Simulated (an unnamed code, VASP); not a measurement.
# One calculation of CaF2, two programs

```
Ca F
1.0
     0.00000    2.69868    2.69868
     2.69868    0.00000    2.69868
     2.69868    2.69868    0.00000
Ca F
1 2
Direct
  0.00000 0.00000 0.00000
  0.25000 0.25000 0.25000
  0.75000 0.75000 0.75000
```

Alike in both runs: task single point; functional PBE; k mesh 6 × 6 × 6; no spin polarisation.

|  | VASP | unnamed code |
| --- | --- | --- |
| version | VASP 6.6.1 | unnamed code |
| potentials or method | VASP PAW PBE potentials, release 64 (Ca_sv, F) | plane waves, PAW |
| plane-wave cutoff (eV) | 600 | 420 |
| occupations | gaussian, width 0.01 eV | fixed |
| valence electrons in the cell | 24 | 24 |

The unnamed code gave:

```
gap on the k mesh at the Fermi level (eV) : 7.52
pressure (GPa)                            : 5.6
```

Problem. Estimate VASP's values.

Solution. gap on the k mesh at the Fermi level (eV): 7.49; pressure (GPa): 5.9.

Run times:

|  | VASP | unnamed code |
| --- | --- | --- |
| wall time | not given | 0.79 s |
| run on | 1 core | 2 threads |
| processor | Intel Xeon 8259CL | Intel Xeon Platinum 8259CL (Skylake/Cascade Lake) |
| launch command | `mpirun -np 1 vasp_std > vasp.out` | `dft run input.yaml --threads 2 --pin off --max-ram 3686MiB --backend cpu --events-out ev --progress --plain --runs-dir out` |

Each time is that of a single run on a host shared with other jobs, which can slow it. A run may also have computed things that aren't shown. The unnamed code was a development build. These times show the scale of the cost.
